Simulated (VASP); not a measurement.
Here is a VASP 6.6.1 calculation.

File INCAR:

```
SYSTEM = Sc3Al
  PREC = Accurate
  ENCUT = 520
  EDIFF = 1E-6
  ISMEAR = -1
  SIGMA = 0.1
  LREAL = .False.
  LASPH = .True.
  NELM = 60
  ALGO = Normal
  ISIF = 2
  LWAVE = .False.
  LCHARG = .True.
  GGA = PS
  LELF = .True.
  LVHAR = .True.
  NBANDS = 26
```

File KPOINTS:

```
Automatic mesh
0
Gamma
  4 4 4
  0 0 0
```

Contents of POSCAR:

```
Sc3Al
1.0
    4.4319900000      0.0000000000      0.0000000000
    0.0000000000      4.4319900000      0.0000000000
    0.0000000000      0.0000000000      4.4319900000
Sc Al
3 1
Direct
    0.4941600000      0.9989900000      0.4762500000
    0.9882300000      0.4777000000      0.5086300000
    0.4967900000      0.4830900000      0.9930900000
    0.0011500000      0.0057400000      0.9906200000
```

Potentials or basis: VASP PAW PBE potentials, release 64 (Sc_sv, Al).

The run is started by

```sh
$ cat potpaw_PBE.64/Sc_sv/POTCAR potpaw_PBE.64/Al/POTCAR > POTCAR
$ mpirun -np 1 vasp_std > vasp.out
```

Task: Predict the pressure.

Result: -2.0 GPa.

Task: Predict the band gap on the k mesh.

Result: Zero (bands 18 and 19 overlap by 1.31 eV).

Task: What does it give for the largest force?

Result: 0.655 eV/Å.

Stress tensor (GPa, compression positive):
```
-2.12  0.05  0.01
 0.05 -2.01 -0.32
 0.01 -0.32 -1.99
```

Caveat: the PAW data sets were made with another functional, which shifts forces and pressure a little.

The PBEsol single point behind this (4 atoms in its input) needed 37 s of wall time on one MPI rank of Intel Xeon 6975P-C (Granite Rapids). The host was shared with other jobs.
